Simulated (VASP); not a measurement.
Runs of VASP 6.6.1 on Al. The structure is that of space group Fm-3m (No. 225), or close to it. The cells are those of the table. 

```tsv
cell	gap on the mesh (eV)	pressure (GPa)
a = 2.898, b = 2.898, c = 2.862 Å, angles 60.4, 60.4, 59.2°, 1 atom	none	-3.6
a = 2.827, b = 2.827, c = 2.862 Å, angles 59.6, 59.6, 60.8°, 1 atom	none	(a)
a = 2.970, b = 2.970, c = 3.005 Å, angles 59.6, 59.6, 60.8°, 1 atom	none	-8.5
a = 2.792, b = 2.792, c = 2.719 Å, angles 60.9, 60.9, 58.3°, 1 atom	none	8.0
```

Alike in all rows: task single point; level PBEsol; potentials or basis VASP PAW PBE potentials, release 64 (Al); no spin polarisation; k mesh 20 × 20 × 20; cutoff (eV) 500; smearing gaussian 0.15 eV.

Task: Fill in the values left out.

Result: (a) 0.2.

Caveats: the PAW data sets were made with another functional, which shifts forces and pressure a little; the cell stands under tension (at least some runs); the cell stands under pressure (at least some runs).

A gap of «none» marks levels without a gap at the run's occupations.

Cost: 4 timed runs behind this (PBEsol single point) took 35 to 62 s of wall time each, on one MPI rank of Intel Xeon (Emerald Rapids) or Intel Xeon 8481C. Launch command: `mpirun -np 1 vasp_std > vasp.out`. The hosts were shared with other jobs.
